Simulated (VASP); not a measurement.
Write the native input for VASP 6.6.1 that does the following.

| Item | Value |
| --- | --- |
| Task | single point |
| Functional | PBE |
| Potentials or basis | VASP PAW PBE potentials, release 64 (Ca_sv, F) |
| Cutoff | 600 eV |
| k mesh | 4 × 4 × 4, shifted |
| Occupations | gaussian, width 0.1 eV |
| Spin | no spin polarisation |
| Dipole correction | no |
| Further INCAR settings | ALGO = Normal; EDIFF = 1e-06; NBANDS = 19 |

The structure of CaF2 lies in POSCAR:

```
CaF2
1.0
    3.7495730000      0.0000000000      0.0000000000
    0.0000000000      3.7495730000      0.0000000000
    0.0000000000      0.0000000000      3.0228940000
Ca F
1 2
Direct
    0.0000000000      0.0000000000      0.5000000000
    0.0000000000      0.5000000000      0.0000000000
    0.5000000000      0.0000000000      0.0000000000
```

These files were run (other wordings do the same):

INCAR

```
PREC = Accurate ; ENCUT = 600
EDIFF = 1E-6 ; ISMEAR = 0
SIGMA = 0.1 ; LREAL = False
LASPH = True ; NELM = 120
ALGO = Normal ; ISIF = 2
LWAVE = False ; LCHARG = False
GGA = PE ; NBANDS = 19
GGA_COMPAT = False
```

KPOINTS

```
Automatic mesh
0
Gamma
  4 4 4
  0.5 0.5 0.5
```

Potentials or basis: VASP PAW PBE potentials, release 64 (Ca_sv, F).

Launch:

```console
$ cat potpaw_PBE.64/Ca_sv/POTCAR potpaw_PBE.64/F/POTCAR > POTCAR
$ mpirun -np 1 vasp_std > vasp.out
```

It gave:

```json
{"Pressure": "-0.1 GPa", "Band gap on the k mesh": "6.03 eV, indirect (least direct gap 6.43 eV)"}
```

It took 6.4 s on 1 thread of Intel Xeon 6975P-C (shared host), peak memory 0.15 GiB.
